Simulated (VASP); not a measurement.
# Ta2B2O (P-6m2) in VASP: relaxation of cell and atoms with PBE

Aim: the relaxation of cell and atoms of Ta2B2O with PBE.

Program: VASP 6.6.1. These are calculated values, not measurements. Logs are shortened: lines on timing, memory, paths and dates and some standing lists are left out, and cuts for length are marked.

### 1 The cell of the first run

It takes space group P-6m2 (No. 187, hexagonal). The conventional cell has a = 3.538 Å, b = 3.538 Å, c = 6.625 Å, α = 90.00°, β = 90.00°, γ = 120.00°. Ta (site symmetry 3m) has 6 B at 2.48 to 2.79 Å and 3 O at 2.79 Å and 1 Ta at 2.81 Å within 3.3 Å. B (site symmetry -6m2) has 6 Ta at 2.48 Å and 2 O at 3.31 Å within 3.4 Å. B (site symmetry -6m2) has 3 O at 2.04 Å and 6 Ta at 2.79 Å within 2.8 Å. Within 2.8 Å of O (site symmetry -6m2) lie 3 B at 2.04 Å and 6 Ta at 2.79 Å.

The cell was generated, and may not be a known phase.

### 2 Relaxation of cell and atoms, PBE

INCAR reads:

```
SYSTEM = Ta2B2O
ALGO     = Normal         ! electronic algorithm
EDIFF    = 1E-7           ! SCF threshold, eV
EDIFFG   = -0.08          ! ionic threshold
ENCUT    = 600            ! plane-wave cutoff, eV
GGA      = PE             ! functional
GGA_COMPAT= .FALSE.      
IBRION   = 2              ! ionic algorithm
ISIF     = 3              ! what is computed and relaxed
ISMEAR   = 0              ! smearing method
LASPH    = .TRUE.         ! aspherical terms in the spheres
LCHARG   = .FALSE.        ! write CHGCAR
LREAL    = .FALSE.        ! projectors in reciprocal space
LWAVE    = .FALSE.        ! write WAVECAR
NELM     = 120            ! most SCF steps
NELMIN   = 4            
NSW      = 36             ! ionic steps
PREC     = Accurate       ! precision mode
SIGMA    = 0.15           ! smearing width, eV
```

KPOINTS reads:

```
k-points
0
G
  4 4 2
  0 0 0
```

POSCAR reads:

```
Ta2B2O
1.0
    3.5381552100      0.0000000000      0.0000000000
   -1.7690776100      3.0641323000      0.0000000000
    0.0000000000      0.0000000000      6.6247493000
Ta B O
2 2 1
Direct
    0.3333333300      0.6666666700      0.7122960100
    0.3333333300      0.6666666700      0.2877039900
    0.6666666700      0.3333333300      0.5000000000
    0.0000000000      0.0000000000      0.0000000000
    0.6666666700      0.3333333300      0.0000000000
```

Potentials or basis: VASP PAW PBE potentials, release 64 (Ta_pv, B, O).

The run is started by

```console
> cat potpaw_PBE.64/Ta_pv/POTCAR potpaw_PBE.64/B/POTCAR potpaw_PBE.64/O/POTCAR > POTCAR
> mpirun -np 1 vasp_std > vasp.out
```

OUTCAR:

```text
SYSTEM = Ta2B2O
   EDIFF = 1E-7
   EDIFFG = -0.08
   ENCUT = 600
   GGA = PE
   IBRION = 2
   ISIF = 3
   ISMEAR = 0
   LASPH = .TRUE.
   LREAL = .FALSE.
   NELM = 120
   NELMIN = 4
   NSW = 36
   PREC = Accurate

 ion  position               nearest neighbor table
   1  0.333  0.667  0.712-   3 2.48   3 2.48   3 2.48   4 2.79   4 2.79   4 2.79   2 2.81
   2  0.333  0.667  0.288-   3 2.48   3 2.48   3 2.48   4 2.79   4 2.79   4 2.79   1 2.81
   3  0.667  0.333  0.500-   1 2.48   2 2.48   1 2.48   2 2.48   1 2.48   2 2.48
   4  0.000  0.000  0.000-   5 2.04   5 2.04   5 2.04   1 2.79   2 2.79   1 2.79   2 2.79   1 2.79
                             2 2.79
   5  0.667  0.333  0.000-   4 2.04   4 2.04   4 2.04

  LATTYP: Found a hexagonal cell.
 ALAT       =     3.5381552100
 C/A-ratio  =     1.8723738521

  Lattice vectors:

 A1 = (   3.5381552100,   0.0000000000,   0.0000000000)
 A2 = (  -1.7690776100,   3.0641323000,   0.0000000000)
 A3 = (   0.0000000000,   0.0000000000,   6.6247493000)

Analysis of symmetry for initial positions (statically):
=====================================================================
 Subroutine PRICEL returns:
 Original cell was already a primitive cell.

 Routine SETGRP: Setting up the symmetry group for a
 hexagonal supercell.

 Subroutine GETGRP returns: Found 12 space group operations
 (whereof 12 operations were pure point group operations)
 out of a pool of 24 trial point group operations.

The static configuration has the point symmetry D_3h.

Analysis of symmetry for dynamics (positions and initial velocities):
=====================================================================
 Subroutine PRICEL returns:
 Original cell was already a primitive cell.

 Routine SETGRP: Setting up the symmetry group for a
 hexagonal supercell.

 Subroutine GETGRP returns: Found 12 space group operations
 (whereof 12 operations were pure point group operations)
 out of a pool of 24 trial point group operations.

The dynamic configuration has the point symmetry D_3h.

 Subroutine INISYM returns: Found 12 space group operations
 (whereof 12 operations are pure point group operations),
 and found     1 'primitive' translations

----------------------------------------------------------------------------------------

                                     Primitive cell

  volume of cell :      71.8214

  direct lattice vectors                    reciprocal lattice vectors
     3.538155210  0.000000000  0.000000000     0.282633164  0.163178333  0.000000000
    -1.769077610  3.064132300  0.000000000     0.000000000  0.326356665  0.000000000
     0.000000000  0.000000000  6.624749300     0.000000000  0.000000000  0.150949108

  length of vectors
     3.538155210  3.538155217  6.624749300     0.326356666  0.326356665  0.150949108

  position of ions in fractional coordinates (direct lattice)
     0.333333330  0.666666670  0.712296010
     0.333333330  0.666666670  0.287703990
     0.666666670  0.333333330  0.500000000
     0.000000000  0.000000000  0.000000000
     0.666666670  0.333333330  0.000000000

  ion indices of the primitive-cell ions
   primitive index   ion index
                 1           1
                 2           2
                 3           3
                 4           4
                 5           5

----------------------------------------------------------------------------------------

 KPOINTS: k-points

Automatic generation of k-mesh.
 Grid dimensions read from file:
 generate k-points for:    4    4    2

 Generating k-lattice:

  Cartesian coordinates                     Fractional coordinates (reciprocal lattice)
     0.070658291  0.040794583  0.000000000     0.250000000  0.000000000  0.000000000
     0.000000000  0.081589166  0.000000000     0.000000000  0.250000000  0.000000000
     0.000000000  0.000000000  0.075474554     0.000000000  0.000000000  0.500000000

  Length of vectors
     0.081589167  0.081589166  0.075474554

  Shift w.r.t. Gamma in fractional coordinates (k-lattice)
     0.000000000  0.000000000  0.000000000

 Subroutine IBZKPT returns following result:
 ===========================================

 Found      8 irreducible k-points:

 Following reciprocal coordinates:
            Coordinates               Weight
  0.000000  0.000000  0.000000      1.000000
  0.250000  0.000000  0.000000      6.000000
  0.500000  0.000000  0.000000      3.000000
  0.250000  0.250000  0.000000      6.000000
  0.000000  0.000000  0.500000      1.000000
  0.250000  0.000000  0.500000      6.000000
  0.500000  0.000000  0.500000      3.000000
  0.250000  0.250000  0.500000      6.000000
   k-points           NKPTS =      8   k-points in BZ     NKDIM =      8   number of bands    NBANDS=     21
   number of dos      NEDOS =    301   number of ions     NIONS =      5
   total plane-waves  NPLWV =  42336
   dimension x,y,z NGX =    28 NGY =   28 NGZ =   54
   dimension x,y,z NGXF=    56 NGYF=   56 NGZF=  108
   ions per type =               2   2   1
   NGX,Y,Z   is equivalent  to a cutoff of  13.16, 13.16, 13.55 a.u.
   NGXF,Y,Z  is equivalent  to a cutoff of  26.31, 26.31, 27.10 a.u.
 SYSTEM =  Ta2B2O
   PREC   = accura    normal or accurate (medium, high low for compatibility)
   ISTART =      0    job   : 0-new  1-cont  2-samecut
   ICHARG =      2    charge: 1-file 2-atom 10-const
   ISPIN  =      1    spin polarized calculation?
   LNONCOLLINEAR =      F non collinear calculations
   LSORBIT =      F    spin-orbit coupling
   LASPH  =      T    aspherical Exc in radial PAW
   ENCUT  =  600.0 eV  44.10 Ry    6.64 a.u.   7.07  7.07 13.23*2*pi/ulx,y,z
   NELM   =    120;   NELMIN=  4; NELMDL= -5     # of ELM steps
   EDIFF  = 0.1E-06   stopping-criterion for ELM
   LREAL  =      F    real-space projection
   EDIFFG = -.8E-01   stopping-criterion for IOM
   NSW    =     36    number of steps for IOM
   IBRION =      2    ionic relax: 0-MD 1-quasi-New 2-CG
   NFREE  =      1    steps in history (QN), initial steepest desc. (CG)
   ISIF   =      3    stress and relaxation
   ISYM   =      2    0-nonsym 1-usesym 2-fastsym
   POTIM  = 0.5000    time-step for ionic-motion
   TEBEG  =    0.0;   TEEND  =   0.0 temperature during run
   PSTRESS=    0.0 pullay stress
   NELECT =      34.0000    total number of electrons
   NUPDOWN=      -1.0000    fix difference up-down
   EMIN   =  10.00;   EMAX   =-10.00  energy-range for DOS
   EFERMI =   0.00;   METHOD = LEGACY
   ISMEAR =     0;   SIGMA  =   0.15  broadening in eV -4-tet -1-fermi 0-gaus
   EFERMI_NEDOS =   21; number of points for ismear=-14 and -15
   IALGO  =     38    algorithm
   IMIX   =      4    mixing-type and parameters
     AMIX     =   0.40;   BMIX     =  1.00
     AMIX_MAG =   1.60;   BMIX_MAG =  1.00
  volume/ion in A,a.u.               =      14.36        96.93
  Fermi-wavevector in a.u.,A,eV,Ry     =   1.275900  2.411101 22.149196  1.627920
  Thomas-Fermi vector in A             =   2.408586
   LORBIT       =      0    0 simple, 1 ext, 2 COOP (PROOUT), +10 PAW based schemes
   GGA     = PE    functional components
   LHFCALC =     F    Hartree Fock is set to
   AEXX    =    0.0000 exact exchange contribution
   IVDW    =     0    specifies the selected vdW correction
   LEPSILON=     F    determine dielectric tensor
   LRPA    =     F    only Hartree local field effects (RPA)
 conjugate gradient relaxation of ions
 non-spin polarized calculation
 Gauss-broadening in eV      SIGMA  =   0.15
  energy-cutoff  :      600.00
  volume of cell :       71.82
 maximum number of plane-waves:      2413
   NGX = 15   NGY = 15   NGZ = 27

--------------------------------------- Ionic step        1  -------------------------------------------

 number of electron      34.0000000 magnetization

 Free energy of the ion-electron system (eV)
  ---------------------------------------------------
  ext. energy  EPLUGINS =         0.00000000
  ---------------------------------------------------
  free energy    TOTEN  =       -40.13642916 eV

  energy without entropy =      -40.09681821  energy(sigma->0) =      -40.11662368

------------------------ aborting loop because EDIFF is reached ----------------------------------------

  FORCE on cell =-STRESS in cart. coord.  units (eV):
  Direction    XX          YY          ZZ          XY          YZ          ZX
  --------------------------------------------------------------------------------------
  -------------------------------------------------------------------------------------
  Total      -14.5550398    -14.5550399    -10.8238999      0.0000000      0.0000000     -0.0000000
  in kB     -324.6909163   -324.6909175   -241.4573937      0.0000005      0.0000000     -0.0000000
  external PRESSURE =    -296.9464091 kB  Pullay stress =       0.0000000 kB

 VOLUME and BASIS-vectors are now :
 -----------------------------------------------------------------------------
  energy-cutoff  :      600.00
  volume of cell :       71.82
      direct lattice vectors                 reciprocal lattice vectors
     3.538155210  0.000000000  0.000000000     0.282633164  0.163178333  0.000000000
    -1.769077610  3.064132300  0.000000000     0.000000000  0.326356665  0.000000000
     0.000000000  0.000000000  6.624749300     0.000000000  0.000000000  0.150949108
[... 157 lines left out ...]
 POSITION                                       TOTAL-FORCE (eV/Angst)
 -----------------------------------------------------------------------------------
     -0.00000      1.85058      4.63129        -0.000000     -0.000000     -0.716757
     -0.00000      1.85058      1.79605        -0.000000     -0.000000      0.716757
      1.60265      0.92529      3.21367        -0.000000      0.000000     -0.000000
      0.00000      0.00000      6.42734         0.000000      0.000000     -0.000000
      1.60265      0.92529      6.42734        -0.000000      0.000000     -0.000000
 -----------------------------------------------------------------------------------
    total drift:                               -0.000011      0.000006     -0.000000

  FREE ENERGIE OF THE ION-ELECTRON SYSTEM (eV)
  ---------------------------------------------------
  free  energy   TOTEN  =       -41.7726666424 eV

  energy  without entropy=      -41.7262372029  energy(sigma->0) =      -41.74945192

--------------------------------------- Ionic step        6  -------------------------------------------

 number of electron      34.0000001 magnetization

 Free energy of the ion-electron system (eV)
  ---------------------------------------------------
  ext. energy  EPLUGINS =         0.00000000
  ---------------------------------------------------
  free energy    TOTEN  =       -41.80954984 eV

  energy without entropy =      -41.77106266  energy(sigma->0) =      -41.79030625

 E-fermi :   6.6047     XC(G=0): -12.4201

 val. band max:        6.5710626947   @ k =   0.2500   0.0000   0.5000
 cond. band min:       6.6269322161   @ k =   0.2500   0.2500   0.5000
 fundamental gap:      0.0558695214
 Fermi energy:         6.6046836884

 k-point     1 :       0.0000    0.0000    0.0000
  band No.  band energies     occupation
      1     -28.4488      2.00000
      2     -28.0067      2.00000
      3     -28.0067      2.00000
      4     -27.9436      2.00000
      5     -27.9436      2.00000
      6     -27.8389      2.00000
[... 13 lines left out ...]
     20       7.1202      0.00000
     21       8.1489      0.00000
[... 188 lines left out ...]
 POSITION                                       TOTAL-FORCE (eV/Angst)
 -----------------------------------------------------------------------------------
     -0.00000      1.86592      4.55586        -0.000000      0.000000     -0.074413
     -0.00000      1.86592      1.79419         0.000000     -0.000000      0.074413
      1.61594      0.93296      3.17502         0.000000      0.000000      0.000000
     -0.00000      0.00000      0.00000        -0.000000      0.000000      0.000000
      1.61594      0.93296     -0.00000        -0.000000     -0.000000      0.000000
 -----------------------------------------------------------------------------------
    total drift:                               -0.000011      0.000007     -0.000000

  FREE ENERGIE OF THE ION-ELECTRON SYSTEM (eV)
  ---------------------------------------------------
  free  energy   TOTEN  =       -41.8095498397 eV

  energy  without entropy=      -41.7710626609  energy(sigma->0) =      -41.79030625

 reached required accuracy - stopping structural energy minimisation
```

It took 2.1 min on 1 thread of Intel Xeon 8481C, shared host; peak memory 0.21 GiB.

Results:

```
Free energy                           : -41.8095 eV
Relaxed volume                        : 11.49 Å³/atom
Relaxed cell                          : a = 3.232 Å, b = 3.232 Å, c = 6.350 Å, α = 90.00°, β = 90.00°, γ = 120.00°
Space group after relaxing (to 0.1 Å) : P-6m2 (No. 187)
Energy gained by relaxing             : 334.6 meV/atom
Ionic steps                           : 6
Pressure after relaxing               : 0.4 GPa
Largest force after relaxing          : 0.074 eV/Å
Band gap on the k mesh                : zero (bands 17 and 18 overlap by 0.41 eV)
```

Forces on the atoms (eV/Å):
```
Ta   0.000  0.000 -0.074
Ta   0.000  0.000  0.074
B    0.000  0.000  0.000
B    0.000  0.000  0.000
O    0.000  0.000  0.000
```

Step by step:
| step | energy change (eV) | largest force (eV/Å) | pressure (GPa) | volume (Å³) |
| --- | --- | --- | --- | --- |
| 1 | 0.0000 | 0.2295 | -29.69 | 71.82 |
| 2 | 0.0114 | 2.0840 | 61.55 | 47.52 |
| 3 | -1.5983 | 1.0316 | -0.42 | 58.08 |
| 4 | -1.6002 | 1.0495 | 0.78 | 57.75 |
| 5 | -1.6362 | 0.7168 | 0.73 | 57.19 |
| 6 | -1.6731 | 0.0744 | 0.41 | 57.44 |

Final structure:
```xyz
5
Lattice="3.2319 0.0000 0.0000 -1.6159 2.7989 0.0000 0.0000 0.0000 6.3500" Properties=species:S:1:pos:R:3 pbc="T T T"
Ta    0.0000    1.8659    4.5559
Ta    0.0000    1.8659    1.7942
B     1.6159    0.9330    3.1750
B     0.0000    0.0000    0.0000
O     1.6159    0.9330    0.0000
```

Levels at points of the mesh, in eV from the Fermi level:
```csv
k point,band 14,band 15,band 16,band 17,band 18,band 19,band 20,band 21
"(0.00, 0.00, 0.00)",-2.56,-2.02,-2.02,0.14,0.14,0.52,0.52,1.54
"(0.50, 0.00, 0.00)",-3.40,-1.56,-0.51,-0.45,1.34,2.34,2.57,3.49
"(0.00, 0.00, 0.50)",-1.78,-1.78,-1.69,-0.27,-0.27,0.78,0.78,1.20
"(0.50, 0.00, 0.50)",-2.18,-2.01,-1.83,-0.23,0.42,2.14,2.54,3.55
```

Caveat: the k points lie up to 0.56 Å⁻¹ apart in the final cell; the volume moved by over 15 % at a fixed basis, so the end points are rough; spin-orbit coupling is left out, which moves the levels of the heavy elements; the relaxation stopped at a loose force limit of 0.08 eV/Å, so its end isn't a converged minimum.

The gap in the log of VASP goes by the Fermi energy; the results here count the filled bands.